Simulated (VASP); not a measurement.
# Zn16Se15 (a cell with a defect) in VASP: single point with PBE0

Aim: the single point of Zn16Se15 (a cell with a defect) with PBE0.

Everything below comes from runs of VASP 6.6.1. Logs are shortened: lines on timing, memory, paths and dates and some standing lists are left out, and cuts for length are marked.

## 1. The cell of the first run

The cell holds a defect, 31 atoms: a = 9.812 Å, b = 9.812 Å, c = 9.812 Å, α = 109.47°, β = 109.47°, γ = 109.47°.

## 2. Single point, PBE0

POSCAR

```
Zn16Se15
1.0
   -5.6648850000      5.6648850000     -5.6648850000
    5.6648850000      5.6648850000      5.6648850000
    5.6648850000     -5.6648850000     -5.6648850000
Zn Se
16 15
Direct
    0.0173632100     -0.0133441600      0.0228202900
   -0.0159662600      0.2433503900      0.7613017500
   -0.0158112300      0.5111407700      0.4930281600
    0.0170075300      0.7717587700      0.2358806300
    0.2471402300     -0.0036722200      0.7279385100
    0.2466453500      0.2982082000      0.5492573200
    0.2471430500      0.4776919700      0.2471244800
    0.2471556600      0.7310985900     -0.0188031800
    0.4772578100      0.0017584300      0.4658752300
    0.4768849300      0.2162862800      0.2524789000
    0.5099686700      0.5064084700      0.0242283500
    0.5098027300      0.7739073200      0.7559229000
    0.7623676200      0.0003047900      0.2500383700
    0.7467678600      0.2549861500      0.0052584600
    0.7328856300      0.4861301900      0.7358712500
    0.7473381900      0.7553549000      0.5054524100
    0.2475855700      0.0900735700      0.3398264800
   -0.0112897800      0.2259319100      0.0090742600
   -0.0194752200      0.4853958300      0.7352766700
   -0.0110973300      0.7589708300      0.4757395900
    0.2470633900     -0.0229765000     -0.0287074000
    0.2470082200      0.2626898500      0.7769196000
    0.2470022500      0.5259113700      0.5129927200
    0.2470667100      0.7210217800      0.2271136700
    0.5053104500      0.0171016000      0.7338950500
    0.5055022400      0.4842762900      0.2673923400
    0.5138028000      0.7521153300      0.0019928800
    0.7426293100      0.0018654900      0.4933670300
    0.7422173400      0.2434710800      0.2518537300
    0.7516065100      0.5063732100     -0.0018691000
    0.7520025200      0.7486338300      0.7567594500
```

INCAR.step1

```
  ALGO = Normal
  EDIFF = 1E-5
  ENCUT = 400
  GGA = PE
  GGA_COMPAT = False
  ISIF = 2
  ISMEAR = -1
  LASPH = True
  LCHARG = False
  LREAL = Auto
  LWAVE = True
  NBANDS = 162
  NELM = 120
  PREC = Accurate
  SIGMA = 0.01
```

INCAR.step2

```
  AEXX = 0.25
  ALGO = Normal
  EDIFF = 1E-6
  ENCUT = 400
  GGA = PE
  GGA_COMPAT = False
  ISIF = 2
  ISMEAR = -1
  ISTART = 1
  LASPH = True
  LCHARG = False
  LHFCALC = True
  LREAL = Auto
  LWAVE = False
  NBANDS = 162
  NELM = 120
  PREC = Accurate
  PRECFOCK = Fast
  SIGMA = 0.01
```

KPOINTS

```
k-points
0
Gamma
  1 1 1
```

Potentials or basis: VASP PAW PBE potentials, release 64 (Zn, Se).

Launch:

```console
$ cat potpaw_PBE.64/Zn/POTCAR potpaw_PBE.64/Se/POTCAR > POTCAR
$ cp INCAR.step1 INCAR
$ mpirun -np 1 vasp_gam > vasp.out
$ cp INCAR.step2 INCAR
$ mpirun -np 1 vasp_gam > vasp.out
```

OUTCAR:

```text
AEXX = 0.25
   EDIFF = 1E-6
   ENCUT = 400
   GGA = PE
   ISIF = 2
   ISMEAR = -1
   ISTART = 1
   LASPH = True
   LHFCALC = True
   LREAL = Auto
   NELM = 120
   PREC = Accurate
   PRECFOCK = Fast

 ion  position               nearest neighbor table
   1  0.017  0.987  0.023-  21 2.49  18 2.50  31 2.53  17 2.74
   2  0.984  0.243  0.761-  28 2.47  22 2.47  18 2.48  19 2.48
   3  0.984  0.511  0.493-  29 2.47  23 2.47  20 2.48  19 2.48
   4  0.017  0.772  0.236-  24 2.49  20 2.50  30 2.53  17 2.75
   5  0.247  0.996  0.728-  25 2.45  20 2.45  21 2.46  22 2.50
   6  0.247  0.298  0.549-  17 2.37  22 2.37  23 2.38
   7  0.247  0.478  0.247-  26 2.45  18 2.45  24 2.46  23 2.49
   8  0.247  0.731  0.981-  21 2.45  24 2.45  27 2.49  19 2.49
   9  0.477  0.002  0.466-  24 2.49  25 2.50  28 2.53  17 2.74
  10  0.477  0.216  0.252-  21 2.49  26 2.50  29 2.53  17 2.73
  11  0.510  0.506  0.024-  30 2.47  22 2.47  26 2.48  27 2.48
  12  0.510  0.774  0.756-  31 2.47  23 2.47  25 2.48  27 2.48
  13  0.762  0.000  0.250-  27 2.44  29 2.45  28 2.45
  14  0.747  0.255  0.005-  25 2.47  18 2.47  29 2.47  30 2.48
  15  0.733  0.486  0.736-  19 2.43  31 2.45  30 2.45
  16  0.747  0.755  0.505-  20 2.47  26 2.47  31 2.47  28 2.48
  17  0.248  0.090  0.340-   6 2.37  10 2.73   1 2.74   9 2.74   4 2.75
  18  0.989  0.226  0.009-   7 2.45  14 2.47   2 2.48   1 2.50
  19  0.981  0.485  0.735-  15 2.43   2 2.48   3 2.48   8 2.49
  20  0.989  0.759  0.476-   5 2.45  16 2.47   3 2.48   4 2.50
  21  0.247  0.977  0.971-   8 2.45   5 2.46  10 2.49   1 2.49
  22  0.247  0.263  0.777-   6 2.37   2 2.47  11 2.47   5 2.50
  23  0.247  0.526  0.513-   6 2.38   3 2.47  12 2.47   7 2.49
  24  0.247  0.721  0.227-   8 2.45   7 2.46   9 2.49   4 2.49
  25  0.505  0.017  0.734-   5 2.45  14 2.47  12 2.48   9 2.50
  26  0.506  0.484  0.267-   7 2.45  16 2.47  11 2.48  10 2.50
  27  0.514  0.752  0.002-  13 2.44  11 2.48  12 2.48   8 2.49
  28  0.743  0.002  0.493-  13 2.45   2 2.47  16 2.48   9 2.53
  29  0.742  0.243  0.252-  13 2.45   3 2.47  14 2.47  10 2.53
  30  0.752  0.506  0.998-  15 2.45  11 2.47  14 2.48   4 2.53
  31  0.752  0.749  0.757-  15 2.45  12 2.47  16 2.47   1 2.53

  LATTYP: Found a body centered cubic cell.
 ALAT       =    11.3297700000

  Lattice vectors:

 A1 = (  -5.6648850000,   5.6648850000,  -5.6648850000)
 A2 = (   5.6648850000,   5.6648850000,   5.6648850000)
 A3 = (   5.6648850000,  -5.6648850000,  -5.6648850000)

Analysis of symmetry for initial positions (statically):
=====================================================================
 Subroutine PRICEL returns:
 Original cell was already a primitive cell.

[... 171 lines left out ...]
   EFERMI_NEDOS =   21; number of points for ismear=-14 and -15
   IALGO  =     38    algorithm
   IMIX   =      1    mixing-type and parameters
     AMIX     =   0.40;   BMIX     =  1.00
     AMIX_MAG =   1.60;   BMIX_MAG =  1.00
  volume/ion in A,a.u.               =      23.46       158.30
  Fermi-wavevector in a.u.,A,eV,Ry     =   1.193842  2.256034 19.391815  1.425258
  Thomas-Fermi vector in A             =   2.329846
   LORBIT       =      0    0 simple, 1 ext, 2 COOP (PROOUT), +10 PAW based schemes
   GGA     = PE    functional components
   LHFCALC =     T    Hartree Fock is set to
   PRECFOCK=fast      Normal, Fast or Accurate (Low or Medium for compatibility)
   ENCUT4O =  -1.0   cutoff for four orbital integrals eV
   NKREDX  =     1    reduce k-point grid by
   NKREDY  =     1    reduce k-point grid by
   NKREDZ  =     1    reduce k-point grid by
   AEXX    =    0.2500 exact exchange contribution
   HFSCREEN=    0.0000 screening length (either q_TF or 0.3 A-1)
   HFSCREENC=   0.0000 screening length for correlation (either q_TF or 0.3 A-1)
   ENCUTFOCK=  -1.0 apply spherical cutoff to Coloumb kernel
   IVDW    =     0    specifies the selected vdW correction
   LEPSILON=     F    determine dielectric tensor
   LRPA    =     F    only Hartree local field effects (RPA)
 non-spin polarized calculation
  energy-cutoff  :      400.00
  volume of cell :      727.17
 maximum number of plane-waves:      6558
 NGX is ok and might be reduce to    64
  NGX = 32; NGY = 32; NGZ = 32

 number of electron     281.9999990 magnetization

 Free energy of the ion-electron system (eV)
  ---------------------------------------------------
  ext. energy  EPLUGINS =         0.00000000
  ---------------------------------------------------
  free energy    TOTEN  =      -118.81845100 eV

  energy without entropy =     -118.81845100  energy(sigma->0) =     -118.81845100

 E-fermi :   1.2475     XC(G=0):  -7.2859

 val. band max:        0.9726227751   @ k =   0.0000   0.0000   0.0000
 cond. band min:       4.1105423159   @ k =   0.0000   0.0000   0.0000
 fundamental gap:      3.1379195408
 Fermi energy:         1.2475072198

 k-point     1 :       0.0000    0.0000    0.0000
  band No.  band energies     occupation
      1     -13.9782      2.00000
      2     -13.3285      2.00000
      3     -13.2643      2.00000
      4     -13.2609      2.00000
      5     -13.2224      2.00000
      6     -13.1700      2.00000
[... 145 lines left out ...]
    152       5.9974      0.00000
    153       6.0009      0.00000
 [bands above 153 left out]

------------------------ aborting loop because EDIFF is reached ----------------------------------------

  FORCE on cell =-STRESS in cart. coord.  units (eV):
  Direction    XX          YY          ZZ          XY          YZ          ZX
  --------------------------------------------------------------------------------------
  -------------------------------------------------------------------------------------
  Total        4.7700790     -4.5359244     -4.5353873      0.0558037     -1.4200820     -0.0801820
  in kB       10.5100037     -9.9940866     -9.9929031      0.1229534     -3.1288932     -0.1766665
  external PRESSURE =      -3.1589953 kB  Pullay stress =       0.0000000 kB

 VOLUME and BASIS-vectors are now :
 -----------------------------------------------------------------------------
  energy-cutoff  :      400.00
  volume of cell :      727.17
      direct lattice vectors                 reciprocal lattice vectors
    -5.664885000  5.664885000 -5.664885000     0.000000000  0.088263045 -0.088263045
     5.664885000  5.664885000  5.664885000     0.088263045  0.088263045  0.000000000
     5.664885000 -5.664885000 -5.664885000     0.088263045  0.000000000 -0.088263045

 POSITION                                       TOTAL-FORCE (eV/Angst)
 -----------------------------------------------------------------------------------
      5.62021      5.55838      5.36166        -0.007700      0.019512      0.028042
      0.11680      2.64030     -8.50857         0.000064      0.003687     -0.002353
      0.11319      5.67792     -5.47271         0.004182     -0.002335     -0.005658
      5.61182      3.13203      2.93934         0.003898     -0.022968     -0.022447
      8.36775      2.92042      0.12037         0.015896     -0.009467     -0.008168
      3.40358     -0.02495     -2.81938         0.011934      0.012518      0.011216
[... 23 lines left out ...]
      4.26508      1.47201     -7.04352        -0.032294      0.018007      0.045663
      4.26787      4.21398     -4.30604        -0.031284     -0.047069     -0.020549
 -----------------------------------------------------------------------------------
    total drift:                                0.008343      0.014470     -0.014887

  FREE ENERGIE OF THE ION-ELECTRON SYSTEM (eV)
  ---------------------------------------------------
  free  energy   TOTEN  =      -118.8184510004 eV

  energy  without entropy=     -118.8184510004  energy(sigma->0) =     -118.81845100
```

OSZICAR.step1:

```text
N       E                     dE             d eps       ncg     rms          rms(c)
DAV:   1     0.327031895241E+04    0.32703E+04   -0.11450E+05   324   0.191E+03
DAV:   2     0.621609401612E+03   -0.26487E+04   -0.25909E+04   324   0.523E+02
DAV:   3    -0.187880414341E+02   -0.64040E+03   -0.60154E+03   358   0.204E+02
DAV:   4    -0.904960615098E+02   -0.71708E+02   -0.70544E+02   360   0.670E+01
DAV:   5    -0.926195535886E+02   -0.21235E+01   -0.21109E+01   352   0.105E+01    0.191E+01
DAV:   6    -0.875599262930E+02    0.50596E+01   -0.11341E+01   432   0.348E+01    0.140E+01
DAV:   7    -0.876343048071E+02   -0.74379E-01   -0.12112E+01   368   0.882E+00    0.479E+00
DAV:   8    -0.875354657301E+02    0.98839E-01   -0.12317E+00   392   0.116E+01    0.187E+00
DAV:   9    -0.875407733760E+02   -0.53076E-02   -0.22359E-01   400   0.524E+00    0.574E-01
DAV:  10    -0.875403766607E+02    0.39672E-03   -0.35972E-02   384   0.191E+00    0.262E-01
DAV:  11    -0.875417624256E+02   -0.13858E-02   -0.13517E-02   352   0.591E-01    0.182E-01
DAV:  12    -0.875421517538E+02   -0.38933E-03   -0.36040E-03   392   0.646E-01    0.702E-02
DAV:  13    -0.875421556284E+02   -0.38746E-05   -0.92143E-04   336   0.183E-01    0.376E-02
DAV:  14    -0.875421159909E+02    0.39638E-04   -0.43532E-04   400   0.147E-01    0.211E-02
DAV:  15    -0.875421266733E+02   -0.10682E-04   -0.85631E-05   336   0.644E-02    0.109E-02
DAV:  16    -0.875421263816E+02    0.29170E-06   -0.22487E-05   216   0.373E-02
   1 F= -.87542126E+02 E0= -.87542126E+02  d E =-.218783E-11
```

Run time: 20 min. Hardware: 1 thread of Intel Xeon 8259CL, shared host; peak memory 0.71 GiB.

Results:

```yaml
Free_energy: -118.8185 eV
Pressure: -0.3 GPa
Largest_force: 0.067 eV/Å
Band_gap_on_the_k_mesh: 3.14 eV
```

Forces on the atoms (eV/Å):
```
Zn  -0.008  0.020  0.028
Zn   0.000  0.004 -0.002
Zn   0.004 -0.002 -0.006
Zn   0.004 -0.023 -0.022
Zn   0.016 -0.009 -0.008
Zn   0.012  0.013  0.011
Zn   0.006  0.018  0.019
Zn   0.000  0.003 -0.002
Zn   0.003 -0.029 -0.024
Zn  -0.008  0.029  0.027
Zn   0.002 -0.003  0.007
Zn   0.006 -0.008 -0.001
Zn   0.027 -0.038  0.036
Zn  -0.020  0.005  0.002
Zn   0.029  0.041 -0.043
Zn  -0.019  0.002  0.005
Se   0.017 -0.001 -0.011
Se   0.016  0.064  0.010
Se   0.006  0.012 -0.009
Se   0.013 -0.014 -0.064
Se   0.043 -0.012 -0.008
Se  -0.038  0.016  0.015
Se  -0.031 -0.022 -0.019
Se   0.029  0.003  0.008
Se   0.006 -0.057 -0.019
Se   0.009  0.016  0.055
Se   0.007 -0.017  0.017
Se  -0.033  0.035  0.010
Se  -0.035 -0.014 -0.039
Se  -0.032  0.018  0.046
Se  -0.031 -0.047 -0.021
```

Caveat: the k points lie up to 0.78 Å⁻¹ apart; the PAW data sets were made with another functional, which shifts forces and pressure a little.
